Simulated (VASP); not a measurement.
Crystal: GaAs.

```
Ga As
1.0
     0.00000    2.87400    2.93206
     2.87400    0.00000    2.93206
     2.87400    2.87400    0.00000
Ga As
1 1
Direct
  0.00000 0.00000 0.00000
  0.25000 0.25000 0.25000
```

```yaml
Program: VASP 6.6.1
Task: relaxation of cell and atoms
Functional: PBE
Potentials_or_basis: VASP PAW PBE potentials, release 64 (Ga_d, As)
Cutoff: 500 eV
k_mesh: 6 × 6 × 6
Occupations: fermi-dirac, width 0.1 eV
Spin: no spin polarisation
```

At the start: pressure -1.0 GPa; volume 24.22 Å³/atom.

How do energy, volume and symmetry change on relaxing?

Over 5 steps the energy falls by 2.4 meV/atom and the volume is 23.80 Å³/atom (-1.7 %); space group F-43m (No. 216, to 0.1 Å) before and after.

The path:
```csv
step,energy change (eV),largest force (eV/Å),pressure (GPa),volume (Å³)
1,0.0000,0.0000,-0.97,48.44
2,-0.0040,0.0000,0.23,47.42
3,-0.0040,0.0000,0.19,47.45
4,-0.0046,0.0000,0.09,47.53
5,-0.0049,0.0000,0.00,47.60
```

Final structure:
```
Ga As
1.0
     0.00000    2.87623    2.87711
     2.87623    0.00000    2.87711
     2.87623    2.87623    0.00000
Ga As
1 1
Direct
  0.00000 0.00000 0.00000
  0.25000 0.25000 0.25000
```

Timing: the PBE cell relaxation behind this (2 atoms in its input) took 79 s on one MPI rank of Intel Xeon 8481C. Launch command: `mpirun -np 1 vasp_std > vasp.out`. The host was shared with other jobs.
